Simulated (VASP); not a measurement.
# P2C (P-3m1) in VASP: single point with PBE

Aim: the single point of P2C with PBE.

All numbers are computed with VASP 6.6.1; they aren't measurements. Logs are shortened: lines on timing, memory, paths and dates and some standing lists are left out, and cuts for length are marked.

## 1. The cell of the first run

It takes space group P-3m1 (No. 164, trigonal). The conventional cell has a = 3.112 Å, b = 3.112 Å, c = 3.899 Å, α = 90.00°, β = 90.00°, γ = 120.00°. P (site symmetry 3m) has 3 C at 2.17 Å and 3 P at 2.31 Å within 2.9 Å. C (site symmetry -3m) has 6 P at 2.17 Å within 2.9 Å.

The cell was generated, and may not be a known phase.

## 2. Single point, PBE, collinear spin

Input file INCAR:

```
  PREC = Accurate
  ENCUT = 600
  EDIFF = 1E-6
  ISMEAR = 0
  SIGMA = 0.1
  LREAL = False
  LASPH = True
  NELM = 200
  ALGO = Normal
  ISIF = 2
  LWAVE = False
  LCHARG = False
  ISPIN = 2
  MAGMOM = 0 0 1
  LORBIT = 11
  GGA = PE
  NBANDS = 18
  GGA_COMPAT = False
```

Input file KPOINTS:

```
Automatic mesh
0
Gamma
  6 6 4
```

Input file POSCAR:

```
P2C
1.0
    3.1121231127      0.0000000000      0.0000000000
   -1.5560615564      2.6951776753      0.0000000000
    0.0000000000      0.0000000000      3.8991911913
P C
2 1
Direct
    0.3333333333      0.6666666667      0.3138143555
    0.6666666667      0.3333333333      0.6861856445
    0.0000000000      0.0000000000      0.0000000000
```

Potentials or basis: VASP PAW PBE potentials, release 64 (P, C).

Run with:

```console
$ cat potpaw_PBE.64/P/POTCAR potpaw_PBE.64/C/POTCAR > POTCAR
$ mpirun -np 1 vasp_std > vasp.out
```

OUTCAR:

```text
PREC = Accurate
   ENCUT = 600
   EDIFF = 1E-6
   ISMEAR = 0
   LREAL = False
   LASPH = True
   NELM = 200
   ISIF = 2
   ISPIN = 2
   LORBIT = 11
   GGA = PE

 ion  position               nearest neighbor table
   1  0.333  0.667  0.314-   3 2.17   3 2.17   3 2.17   2 2.31   2 2.31   2 2.31
   2  0.667  0.333  0.686-   3 2.17   3 2.17   3 2.17   1 2.31   1 2.31   1 2.31
   3  0.000  0.000  0.000-   1 2.17   2 2.17   2 2.17   1 2.17   2 2.17   1 2.17

  LATTYP: Found a hexagonal cell.
 ALAT       =     3.1121231127
 C/A-ratio  =     1.2529039020

  Lattice vectors:

 A1 = (   3.1121231127,   0.0000000000,   0.0000000000)
 A2 = (  -1.5560615564,   2.6951776753,   0.0000000000)
 A3 = (   0.0000000000,   0.0000000000,   3.8991911913)

Analysis of symmetry for initial positions (statically):
=====================================================================
 Subroutine PRICEL returns:
 Original cell was already a primitive cell.

 Routine SETGRP: Setting up the symmetry group for a
 hexagonal supercell.

 Subroutine GETGRP returns: Found 12 space group operations
 (whereof 12 operations were pure point group operations)
 out of a pool of 24 trial point group operations.

The static configuration has the point symmetry D_3d.

Analysis of symmetry for dynamics (positions and initial velocities):
=====================================================================
 Subroutine PRICEL returns:
 Original cell was already a primitive cell.

 Routine SETGRP: Setting up the symmetry group for a
 hexagonal supercell.

 Subroutine GETGRP returns: Found 12 space group operations
 (whereof 12 operations were pure point group operations)
 out of a pool of 24 trial point group operations.

The dynamic configuration has the point symmetry D_3d.

Analysis of structural, dynamic, and magnetic symmetry:
=====================================================================
 Subroutine PRICEL returns:
 Original cell was already a primitive cell.

 Routine SETGRP: Setting up the symmetry group for a
 hexagonal supercell.

 Subroutine GETGRP returns: Found 12 space group operations
 (whereof 12 operations were pure point group operations)
 out of a pool of 24 trial point group operations.

The overall configuration has the point symmetry D_3d.

 Subroutine INISYM returns: Found 12 space group operations
 (whereof 12 operations are pure point group operations),
 and found     1 'primitive' translations

[... 121 lines left out ...]
   LHFCALC =     F    Hartree Fock is set to
   AEXX    =    0.0000 exact exchange contribution
   IVDW    =     0    specifies the selected vdW correction
   LEPSILON=     F    determine dielectric tensor
   LRPA    =     F    only Hartree local field effects (RPA)
 spin polarized calculation
 Gauss-broadening in eV      SIGMA  =   0.10
  energy-cutoff  :      600.00
  volume of cell :       32.71
 maximum number of plane-waves:      1102
 NGX is ok and might be reduce to    28

 number of electron      14.0000001 magnetization       0.0005562

 number of electron      14.0000001 magnetization      -0.0001574

 Free energy of the ion-electron system (eV)
  ---------------------------------------------------
  ext. energy  EPLUGINS =         0.00000000
  ---------------------------------------------------
  free energy    TOTEN  =       -16.81246756 eV

  energy without entropy =      -16.80738765  energy(sigma->0) =      -16.80992761

 E-fermi :  10.4809     XC(G=0): -12.0393

 val. band max:       10.4539340453   @ k =   0.0000   0.0000   0.2500
 cond. band min:      10.5408029160   @ k =  -0.1667   0.5000   0.2500
 fundamental gap:      0.0868688707
 Fermi energy:        10.4808661155

 spin component 1

 k-point     1 :       0.0000    0.0000    0.0000
  band No.  band energies     occupation
      1      -7.3837      1.00000
      2       0.8458      1.00000
      3       1.4370      1.00000
      4       8.5743      1.00000
      5       8.5743      1.00000
      6       9.9535      1.00000
[... 480 lines left out ...]
      4       2.3643      1.00000
      5       2.3643      1.00000
      6       2.5833      1.00000
[... 10 lines left out ...]
     17      23.2708      0.00000
     18      24.7170      0.00000
 Fermi energy:        10.4808661155

 spin component 2

 k-point     1 :       0.0000    0.0000    0.0000
  band No.  band energies     occupation
      1      -7.3838      1.00000
      2       0.8457      1.00000
      3       1.4369      1.00000
      4       8.5740      1.00000
      5       8.5740      1.00000
      6       9.9535      1.00000
[... 481 lines left out ...]
      5       2.3642      1.00000
      6       2.5832      1.00000
[... 10 lines left out ...]
     17      23.2708      0.00000
     18      24.7169      0.00000

------------------------ aborting loop because EDIFF is reached ----------------------------------------

  FORCE on cell =-STRESS in cart. coord.  units (eV):
  Direction    XX          YY          ZZ          XY          YZ          ZX
  --------------------------------------------------------------------------------------
  -------------------------------------------------------------------------------------
  Total       -0.0997548     -0.0997548     -0.0852172      0.0000000      0.0000000     -0.0000000
  in kB       -4.8868105     -4.8868105     -4.1746423      0.0000000      0.0000000     -0.0000000
  external PRESSURE =      -4.6494211 kB  Pullay stress =       0.0000000 kB

 VOLUME and BASIS-vectors are now :
 -----------------------------------------------------------------------------
  energy-cutoff  :      600.00
  volume of cell :       32.71
      direct lattice vectors                 reciprocal lattice vectors
     3.112123113  0.000000000  0.000000000     0.321324049  0.185516526  0.000000000
    -1.556061556  2.695177675  0.000000000     0.000000000  0.371033053  0.000000000
     0.000000000  0.000000000  3.899191191     0.000000000  0.000000000  0.256463444

 POSITION                                       TOTAL-FORCE (eV/Angst)
 -----------------------------------------------------------------------------------
     -0.00000      1.79679      1.22362        -0.000000     -0.000000      0.010349
      1.55606      0.89839      2.67557         0.000000      0.000000     -0.010349
      0.00000      0.00000      0.00000        -0.000000      0.000000      0.000000
 -----------------------------------------------------------------------------------
    total drift:                               -0.000000      0.000000      0.000000

  FREE ENERGIE OF THE ION-ELECTRON SYSTEM (eV)
  ---------------------------------------------------
  free  energy   TOTEN  =       -16.8124675592 eV

  energy  without entropy=      -16.8073876527  energy(sigma->0) =      -16.80992761

 total charge

# of ion       s       p       d       tot
------------------------------------------
    1        1.062   1.326   0.000   2.388
    2        1.062   1.326   0.000   2.388
    3        0.901   1.329   0.000   2.230
--------------------------------------------------
tot          3.025   3.981   0.000   7.006

 magnetization (x)

# of ion       s       p       d       tot
------------------------------------------
    1        0.000   0.000   0.000   0.000
    2        0.000   0.000   0.000   0.000
    3        0.000  -0.000   0.000   0.000
--------------------------------------------------
tot          0.000   0.000   0.000   0.000
```

OSZICAR:

```text
N       E                     dE             d eps       ncg     rms          rms(c)
DAV:   1     0.278358955471E+02    0.27836E+02   -0.64706E+03  1728   0.759E+02
DAV:   2    -0.152430102911E+02   -0.43079E+02   -0.40067E+02  2348   0.133E+02
DAV:   3    -0.169471036823E+02   -0.17041E+01   -0.16807E+01  2082   0.216E+01
DAV:   4    -0.169552236730E+02   -0.81200E-02   -0.81165E-02  2284   0.181E+00
DAV:   5    -0.169552621840E+02   -0.38511E-04   -0.38508E-04  2086   0.126E-01    0.921E+00
DAV:   6    -0.168122104725E+02    0.14305E+00   -0.99627E-01  1886   0.527E+00    0.487E+00
DAV:   7    -0.168095257282E+02    0.26847E-02   -0.16598E-01  2078   0.219E+00    0.263E+00
DAV:   8    -0.168115106452E+02   -0.19849E-02   -0.19030E-02  2234   0.770E-01    0.789E-01
DAV:   9    -0.168123722773E+02   -0.86163E-03   -0.20822E-03  1970   0.309E-01    0.254E-01
DAV:  10    -0.168124261036E+02   -0.53826E-04   -0.34893E-04  2200   0.112E-01    0.857E-02
DAV:  11    -0.168124560567E+02   -0.29953E-04   -0.13193E-04  1978   0.685E-02    0.426E-02
DAV:  12    -0.168124672215E+02   -0.11165E-04   -0.17084E-05  2000   0.263E-02    0.157E-02
DAV:  13    -0.168124675592E+02   -0.33769E-06   -0.25096E-06  1908   0.914E-03
   1 F= -.16812468E+02 E0= -.16809928E+02  d E =-.507991E-02  mag=     0.0001
```

Wall time 39 s (1 thread of Intel Xeon (Emerald Rapids), shared host); peak memory 0.18 GiB.

What came out:

| Property | Result |
| --- | --- |
| Free energy | -16.8125 eV |
| Pressure | -0.5 GPa |
| Largest force | 0.010 eV/Å |
| Band gap on the k mesh | zero (filled and empty bands overlap) |
| Net moment | 0.00 μB per cell |
| Valence electrons inside the program's atomic spheres | P 2.39; C 2.23 |

Forces on the atoms (eV/Å):
```
P    0.000  0.000  0.010
P    0.000  0.000 -0.010
C    0.000  0.000  0.000
```

Caveat: the k points lie up to 0.40 Å⁻¹ apart, too coarse for converged energies and pressures of a metal.

The gap in the log of VASP goes by the Fermi energy; the results here count the filled bands.